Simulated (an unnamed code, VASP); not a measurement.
## ZrScF4 in VASP and in the unnamed code

Contents of INCAR:

```
ALGO = Normal ; EDIFF = 1E-6
EDIFFG = -0.04 ; ENCUT = 600
GGA = PE ; IBRION = 2
ISIF = 3 ; ISMEAR = 0
LASPH = T ; LCHARG = F
LREAL = F ; LWAVE = F
NELM = 100 ; NSW = 90
PREC = Accurate ; SIGMA = 0.1
```

The input KPOINTS:

```
k-points
0
Gamma
  6 6 4
```

The input POSCAR:

```
ZrScF4
1.0
    3.1190209700      0.0000000000      0.0000000000
    0.0000000000      3.1190209700      0.0000000000
    0.0000000000      0.0000000000      4.4109617600
Zr Sc F
1 1 4
Direct
    0.5000000000      0.5000000000      0.5000000000
    0.0000000000      0.0000000000      0.0000000000
    0.5000000000      0.0000000000      0.2500000000
    0.0000000000      0.5000000000      0.7500000000
    0.5000000000      0.0000000000      0.7500000000
    0.0000000000      0.5000000000      0.2500000000
```

Input for the unnamed code:

```yaml
crystal:
  lattice:
    - [3.11902097, 0.0, 0.0]
    - [0.0, 3.11902097, 0.0]
    - [0.0, 0.0, 4.41096176]
  atoms:
    - { symbol: Zr, position: [0.5, 0.5, 0.5] }
    - { symbol: Sc, position: [0.0, 0.0, 0.0] }
    - { symbol: F, position: [0.5, 0.0, 0.25] }
    - { symbol: F, position: [0.0, 0.5, 0.75] }
    - { symbol: F, position: [0.5, 0.0, 0.75] }
    - { symbol: F, position: [0.0, 0.5, 0.25] }
basis:
  ecutwfc: 420
kpoints:
  mp_grid: { grid: [6, 6, 4] }
hamiltonian:
  xc: pbe
scf:
  occupations: { method: gaussian, width: 0.1 }
  lower_state_search: "off"
output:
  forces: true
  stress: true
  eigenvalues: true
relax:
  adjacent_minimum: "off"
  f_tol: 0.04
  max_steps: 70
  cell: { stress_tol: 0.4 }
```

Alike in both runs: task relaxation of cell and atoms; functional PBE; k mesh 6 × 6 × 4; occupations gaussian, width 0.1 eV; no spin polarisation.

|  | VASP | unnamed code |
| --- | --- | --- |
| version | VASP 6.6.1 | unnamed code |
| potentials or method | VASP PAW PBE potentials, release 64 (Zr_sv, Sc_sv, F), cutoff 600 eV | scalar-relativistic, plane waves, PAW |
| valence electrons in the cell | 51 | 51 |

```tsv
	VASP	unnamed code	unnamed code less VASP
gap on the k mesh at the Fermi level, each at its own relaxed structure (eV)	none	none	-
relaxed volume (Å³/atom)	11.94	12.67	+0.726
relaxed cell length with the largest relative difference (Å)	5.802	6.339	+0.5361
```

A gap of «none» marks a metal or a gap that the smearing closes. One of these differences is far larger than is usual between the two programs; its cause wasn't traced.

Noted on VASP's run: the volume moved by over 15 %.

Cost of the runs:

|  | VASP | unnamed code |
| --- | --- | --- |
| wall time | not given | 67 s |
| run on | 1 core | 1 thread |
| processor | Intel Xeon Platinum 8488C (Sapphire Rapids) | Arm Neoverse V2 |
| launch command | `mpirun -np 1 vasp_std > vasp.out` | `dft run input.yaml --threads 1 --pin off --max-ram 2048MiB --backend cpu --events-out ev --progress --plain --runs-dir out` |

Each time is that of a single run on a host shared with other jobs, which can slow it. The unnamed code's time covers its whole relaxation, of 19 steps. The unnamed code was a development build.
